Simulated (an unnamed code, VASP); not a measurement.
## W in VASP and in the unnamed code

```
W
1.0
     1.80703    2.55553    0.00000
    -3.61406    2.55553    0.00000
     0.00000    0.00000   23.42633
W
6
Direct
  0.00000 0.00000 0.29881
  0.50000 0.50000 0.29881
  0.50000 0.99995 0.39086
  0.00000 0.50005 0.39086
  0.00000 0.00398 0.48478
  0.50000 0.49602 0.48478
```

Alike in both runs: task single point; functional PBEsol; dispersion D3(BJ); k mesh 12 × 8 × 1; occupations methfessel-paxton of order 1, width 0.1 eV; no spin polarisation.

|  | VASP | unnamed code |
| --- | --- | --- |
| version | VASP 6.6.1 | unnamed code |
| potentials or method | VASP PAW PBE potentials, release 64 (W_sv) | scalar-relativistic, plane waves, PAW |
| plane-wave cutoff (eV) | 400 | 420 |
| valence electrons in the cell | 84 | 84 |

|  | VASP | unnamed code | unnamed code less VASP |
| --- | --- | --- | --- |
| gap on the k mesh at the Fermi level (eV) | none | none | - |
| rms of the force components (eV/Å) | 0.193 | 0.194 | +0.0011 |

VASP's potentials were made for PBE, not for PBEsol, and the unnamed code warns of the same on its side. Atom by atom the forces differ by 0.018 eV/Å (rms over components). A gap of «none» marks a metal or a gap that the smearing closes. The unnamed code's warnings: xc potential rough in thin density.

Spin-orbit coupling is off throughout.

Run times:

|  | VASP | unnamed code |
| --- | --- | --- |
| wall time | not given | 47 s |
| run on | 1 core | 2 threads |
| processor | virtual AMD Turin | AMD EPYC 7R43 (Zen 3) |
| launch command | `mpirun -np 1 vasp_std > vasp.out` | `dft run input.yaml --threads 2 --pin off --max-ram 5120MiB --backend cpu --events-out ev --progress --plain --runs-dir out` |

Each time is that of a single run on a shared host, so it is rough. A run may also have computed things that aren't shown. The unnamed code was a development build.
